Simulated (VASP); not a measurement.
# Sr11O12 (a cell with a defect) in VASP: single point with PBE+U

Aim: the single point of Sr11O12 (a cell with a defect) with PBE+U.

All numbers are computed with VASP 6.6.1; they aren't measurements. Logs are shortened: lines on timing, memory, paths and dates and some standing lists are left out, and cuts for length are marked.

**1. The cell of the first run**

The cell holds a defect, 23 atoms: a = 7.405 Å, b = 7.405 Å, c = 11.107 Å, α = 60.00°, β = 60.00°, γ = 60.00°.

**2. Single point, PBE+U, collinear spin**

File INCAR:

```
SYSTEM = Sr11O12
PREC = Accurate ; ENCUT = 520
EDIFF = 1E-6 ; ISMEAR = -1
SIGMA = 0.1 ; LREAL = .FALSE.
LASPH = .TRUE. ; NELM = 200
ALGO = Normal ; ISIF = 2
LWAVE = .FALSE. ; LCHARG = .FALSE.
ISPIN = 2 ; MAGMOM = 0 0 0 0 0 0 0 0 0 0 0 0 0 1 0 0 0 0 0 0 1 0 0
LORBIT = 11 ; LDAU = .TRUE.
LDAUTYPE = 2 ; LDAUL = -1 1
LDAUU = 0 5.42 ; LDAUJ = 0 0
LDAUPRINT = 1 ; GGA = PE
NBANDS = 112 ; GGA_COMPAT = .FALSE.
KPAR = 4
```

File KPOINTS:

```
Automatic mesh
0
Gamma
  3 3 2
  0.5 0.5 0.5
```

File POSCAR:

```
Sr11O12
1.0
    0.0000000000      5.2360142100      5.2360142100
    5.2360142100      0.0000000000      5.2360142100
    7.8540213100      7.8540213100      0.0000000000
Sr O
11 12
Direct
    0.0000000000      0.0000000000      0.3333333330
    0.0000000000      0.0000000000      0.6666666670
    0.0000000000      0.5000000000      0.0000000000
    0.0000000000      0.5000000000      0.3333333330
    0.0000000000      0.5000000000      0.6666666670
    0.5000000000      0.0000000000      0.0000000000
    0.5000000000      0.0000000000      0.3333333330
    0.5000000000      0.0000000000      0.6666666670
    0.5000000000      0.5000000000      0.0000000000
    0.5000000000      0.5000000000      0.3333333330
    0.5000000000      0.5000000000      0.6666666670
    0.2500000000      0.2500000000      0.1666666670
    0.2500000000      0.2500000000      0.5000000000
    0.2500000000      0.2500000000      0.8333333330
    0.2500000000      0.7500000000      0.1666666670
    0.2500000000      0.7500000000      0.5000000000
    0.2500000000      0.7500000000      0.8333333330
    0.7500000000      0.2500000000      0.1666666670
    0.7500000000      0.2500000000      0.5000000000
    0.7500000000      0.2500000000      0.8333333330
    0.7500000000      0.7500000000      0.1666666670
    0.7500000000      0.7500000000      0.5000000000
    0.7500000000      0.7500000000      0.8333333330
```

Potentials or basis: VASP PAW PBE potentials, release 64 (Sr_sv, O).

The run is started by

```console
> cat potpaw_PBE.64/Sr_sv/POTCAR potpaw_PBE.64/O/POTCAR > POTCAR
> mpirun -np 4 vasp_std > vasp.out
```

OUTCAR:

```text
SYSTEM = Sr11O12
   PREC = Accurate
   ENCUT = 520
   EDIFF = 1E-6
   ISMEAR = -1
   LREAL = .FALSE.
   LASPH = .TRUE.
   NELM = 200
   ISIF = 2
   ISPIN = 2
   LORBIT = 11
   GGA = PE

 ion  position               nearest neighbor table
   1  0.000  0.000  0.333-  15 2.62  18 2.62  12 2.62  22 2.62  19 2.62  16 2.62   3 3.70   6 3.70
                             4 3.70   7 3.70   4 3.70  10 3.70   7 3.70  10 3.70   8 3.70   5 3.70
   2  0.000  0.000  0.667-  17 2.62  20 2.62  13 2.62  23 2.62  16 2.62  19 2.62   3 3.70   6 3.70
                             5 3.70   5 3.70  11 3.70   8 3.70   8 3.70  11 3.70   7 3.70   4 3.70
   3  0.000  0.500  0.000-  17 2.62  18 2.62  12 2.62  14 2.62  21 2.62  23 2.62   4 3.70   5 3.70
                             2 3.70  11 3.70   1 3.70  10 3.70   6 3.70   6 3.70   9 3.70   9 3.70
   4  0.000  0.500  0.333-  12 2.62  21 2.62  19 2.62  15 2.62  13 2.62  22 2.62   3 3.70   9 3.70
                             1 3.70  10 3.70   1 3.70   7 3.70   7 3.70  10 3.70   2 3.70  11 3.70
   5  0.000  0.500  0.667-  14 2.62  23 2.62  20 2.62  16 2.62  22 2.62  13 2.62   3 3.70   9 3.70
                            11 3.70   2 3.70   8 3.70   8 3.70   2 3.70  11 3.70   1 3.70  10 3.70
   6  0.500  0.000  0.000-  15 2.62  20 2.62  12 2.62  14 2.62  21 2.62  23 2.62   7 3.70   8 3.70
                             2 3.70  11 3.70  10 3.70   1 3.70   9 3.70   9 3.70   3 3.70   3 3.70
   7  0.500  0.000  0.333-  12 2.62  21 2.62  18 2.62  16 2.62  13 2.62  22 2.62   6 3.70   9 3.70
                             1 3.70  10 3.70   4 3.70  10 3.70   1 3.70   4 3.70   2 3.70  11 3.70
   8  0.500  0.000  0.667-  14 2.62  23 2.62  19 2.62  17 2.62  22 2.62  13 2.62   6 3.70   9 3.70
                            11 3.70   5 3.70   2 3.70  11 3.70   2 3.70   5 3.70   1 3.70  10 3.70
   9  0.500  0.500  0.000-  12 2.62  23 2.62  17 2.62  18 2.62  20 2.62  15 2.62  10 3.70  11 3.70
                             5 3.70   8 3.70   7 3.70   4 3.70   6 3.70   6 3.70   3 3.70   3 3.70
  10  0.500  0.500  0.333-  15 2.62  18 2.62  13 2.62  21 2.62  19 2.62  16 2.62   9 3.70   6 3.70
                             3 3.70   7 3.70   4 3.70   1 3.70   7 3.70   1 3.70   4 3.70   8 3.70
  11  0.500  0.500  0.667-  17 2.62  20 2.62  14 2.62  22 2.62  16 2.62  19 2.62   9 3.70   6 3.70
                             3 3.70   2 3.70   8 3.70   8 3.70   2 3.70   5 3.70   5 3.70   4 3.70
  12  0.250  0.250  0.167-   4 2.62   7 2.62   1 2.62   9 2.62   3 2.62   6 2.62
  13  0.250  0.250  0.500-   2 2.62  10 2.62   5 2.62   7 2.62   8 2.62   4 2.62
  14  0.250  0.250  0.833-   5 2.62   8 2.62  11 2.62   3 2.62   6 2.62
  15  0.250  0.750  0.167-   1 2.62  10 2.62   6 2.62   4 2.62   9 2.62
  16  0.250  0.750  0.500-   5 2.62   7 2.62   1 2.62   2 2.62  10 2.62  11 2.62
  17  0.250  0.750  0.833-   2 2.62  11 2.62   8 2.62   3 2.62   9 2.62
  18  0.750  0.250  0.167-   1 2.62  10 2.62   7 2.62   3 2.62   9 2.62
  19  0.750  0.250  0.500-   4 2.62   8 2.62   1 2.62   2 2.62  10 2.62  11 2.62
  20  0.750  0.250  0.833-   2 2.62  11 2.62   6 2.62   5 2.62   9 2.62
  21  0.750  0.750  0.167-   4 2.62   7 2.62  10 2.62   3 2.62   6 2.62
  22  0.750  0.750  0.500-   1 2.62  11 2.62   5 2.62   7 2.62   8 2.62   4 2.62
  23  0.750  0.750  0.833-   5 2.62   8 2.62   2 2.62   9 2.62   3 2.62   6 2.62

  LATTYP: Found a face centered orthorhombic cell.
 ALAT       =     7.4048423086
 B/A-ratio  =     1.7320508076
 C/A-ratio  =     2.4494897412

  Lattice vectors:

[... 237 lines left out ...]
      5     -31.6467      1.00000
      6     -31.6343      1.00000
[... 625 lines left out ...]
    102       6.8595      0.00000
    103       6.9129      0.00000
 Fermi energy:         1.4903653546

 spin component 2

 k-point     1 :       0.1667    0.1667    0.2500
  band No.  band energies     occupation
      1     -31.9429      1.00000
      2     -31.9203      1.00000
      3     -31.7060      1.00000
      4     -31.6660      1.00000
      5     -31.6518      1.00000
      6     -31.6395      1.00000
[... 625 lines left out ...]
    102       6.8994      0.00000
    103       7.0468      0.00000
 [bands above 103 left out]

------------------------ aborting loop because EDIFF is reached ----------------------------------------

  FORCE on cell =-STRESS in cart. coord.  units (eV):
  Direction    XX          YY          ZZ          XY          YZ          ZX
  --------------------------------------------------------------------------------------
  -------------------------------------------------------------------------------------
  Total       -6.9532715     -6.9532715     -7.0214226      0.2327308     -0.2269544     -0.2269530
  in kB      -25.8687871    -25.8687871    -26.1223350      0.8658462     -0.8443557     -0.8443505
  external PRESSURE =     -25.9533030 kB  Pullay stress =       0.0000000 kB

 VOLUME and BASIS-vectors are now :
 -----------------------------------------------------------------------------
  energy-cutoff  :      520.00
  volume of cell :      430.65
      direct lattice vectors                 reciprocal lattice vectors
     0.000000000  5.236014210  5.236014210    -0.095492483  0.095492483  0.095492483
     5.236014210  0.000000000  5.236014210     0.095492483 -0.095492483  0.095492483
     7.854021310  7.854021310  0.000000000     0.063661656  0.063661656 -0.063661656

 POSITION                                       TOTAL-FORCE (eV/Angst)
 -----------------------------------------------------------------------------------
      2.61801      2.61801      0.00000        -0.424165     -0.424165      0.060788
      5.23601      5.23601      0.00000         0.424165      0.424165     -0.060788
      2.61801      0.00000      2.61801        -0.000000     -0.000000     -0.000000
      5.23601      2.61801      2.61801        -0.065425     -0.387274      0.428576
      7.85402      5.23601      2.61801         0.065425      0.387274     -0.428576
      0.00000      2.61801      2.61801        -0.000000     -0.000000     -0.000000
[... 15 lines left out ...]
      7.85402      7.85402      7.85402         0.035247      0.035247     -0.132871
     10.47203     10.47203      7.85402        -0.069593     -0.069593      0.081995
 -----------------------------------------------------------------------------------
    total drift:                                0.000000      0.000000      0.000000

  FREE ENERGIE OF THE ION-ELECTRON SYSTEM (eV)
  ---------------------------------------------------
  free  energy   TOTEN  =       -87.6959431122 eV

  energy  without entropy=      -87.4678810866  energy(sigma->0) =      -87.58191210

 total charge

# of ion       s       p       d       tot
------------------------------------------
    1        2.011   5.800   0.224   8.036
    2        2.011   5.800   0.224   8.036
    3        2.010   5.799   0.219   8.027
    4        2.011   5.801   0.224   8.037
    5        2.011   5.801   0.224   8.037
    6        2.010   5.799   0.219   8.027
[... 15 lines left out ...]
   22        1.548   3.430   0.000   4.978
   23        1.547   3.432   0.000   4.979
--------------------------------------------------
tot         40.780 104.526   2.471 147.777

 magnetization (x)

# of ion       s       p       d       tot
------------------------------------------
    1       -0.001  -0.001  -0.006  -0.008
    2       -0.001  -0.001  -0.006  -0.008
    3       -0.001  -0.002  -0.012  -0.015
    4       -0.001  -0.001  -0.006  -0.008
    5       -0.001  -0.001  -0.006  -0.008
    6       -0.001  -0.002  -0.012  -0.015
[... 15 lines left out ...]
   22        0.000   0.010   0.000   0.010
   23       -0.000   0.001   0.000   0.001
--------------------------------------------------
tot          0.015   1.900  -0.080   1.836
```

It took 9.8 min on 4 MPI ranks of Intel Xeon Platinum 8375C at 2.90GHz (Ice Lake), shared host; peak memory 1.1 GiB.

Results:

| Quantity | Value |
| --- | --- |
| Free energy | -87.6959 eV |
| Pressure | -2.6 GPa |
| Largest force | 1.155 eV/Å |
| Band gap on the k mesh | zero (filled and empty bands overlap) |
| Net moment | 2.00 μB per cell |
| Site moments | Sr -0.01, -0.00 (each value once); O +0.00, +0.01, +0.32, +0.31, +0.02 (each value once) μB |
| Valence electrons inside the program's atomic spheres | Sr 8.04, 8.03 (each value once); O 4.98, 4.92 (each value once) |

Forces in eV/Å, atoms in the order of the input:
```
Sr  -0.424 -0.424  0.061
Sr   0.424  0.424 -0.061
Sr   0.000  0.000  0.000
Sr  -0.065 -0.387  0.429
Sr   0.065  0.387 -0.429
Sr   0.000  0.000  0.000
Sr  -0.387 -0.065  0.429
Sr   0.387  0.065 -0.429
Sr   0.000  0.000  0.000
Sr   0.096  0.096 -0.138
Sr  -0.096 -0.096  0.138
O    0.070  0.070 -0.082
O   -0.035 -0.035  0.133
O   -0.007 -0.007  1.150
O    0.020  1.155 -0.006
O   -0.095  0.095  0.000
O   -1.155 -0.020  0.006
O    1.155  0.020 -0.006
O    0.095 -0.095  0.000
O   -0.020 -1.155  0.006
O    0.007  0.007 -1.150
O    0.035  0.035 -0.133
O   -0.070 -0.070  0.082
```
